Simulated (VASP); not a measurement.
Wanted: the native input for a VASP 6.6.1 run.

```
Task                   : single point
Functional             : PBE
Dispersion             : D3(BJ)
Potentials or basis    : VASP PAW PBE potentials, release 64 (In_d)
Cutoff                 : 520 eV
k mesh                 : 15 × 15 × 8
Occupations            : gaussian, width 0.1 eV
Spin                   : no spin polarisation
Dipole correction      : no
Further INCAR settings : ALGO = Fast; EDIFF = 1e-06; NBANDS = 20
```

The structure of In lies in POSCAR:

```
In
1.0
    3.3412509554      0.0000000000      0.0000000000
   -1.6706254777      2.8936082078      0.0000000000
    0.0000000000      0.0000000000      5.3863902106
In
2
Direct
    0.3333333333      0.6666666667      0.2500000000
    0.6666666667      0.3333333333      0.7500000000
```

This isn't the form of In at room conditions, which is tetragonal.

This cell differs from its parent crystal: uniaxial strain along c: -1.5 %.

One way to write it, as run:

INCAR

```
  PREC = Accurate
  ENCUT = 520
  EDIFF = 1E-6
  ISMEAR = 0
  SIGMA = 0.1
  LREAL = False
  LASPH = True
  NELM = 80
  ALGO = Fast
  ISIF = 2
  LWAVE = False
  LCHARG = True
  GGA = PE
  IVDW = 12
  LELF = True
  LVHAR = True
  NBANDS = 20
```

KPOINTS

```
regular mesh
0
Gamma
  15 15 8
```

Potentials or basis: VASP PAW PBE potentials, release 64 (In_d).

Command:

```bash
$ cat potpaw_PBE.64/In_d/POTCAR > POTCAR
$ mpirun -np 1 vasp_std > vasp.out
```

Results of the run:

```yaml
Pressure: 0.3 GPa
Band_gap_on_the_k_mesh: zero (bands 13 and 14 overlap by 6.40 eV)
Dispersion_energy_per_atom: -0.340 eV
```

Caveat: the cell differs from its parent crystal (uniaxial strain along c: -1.5 %); spin-orbit coupling is left out, which moves the levels of the heavy elements.

Run time: 91 s on 1 thread of AMD EPYC 9R45 96-Core Processor (Zen 5), on a shared host, peak memory 0.23 GiB.
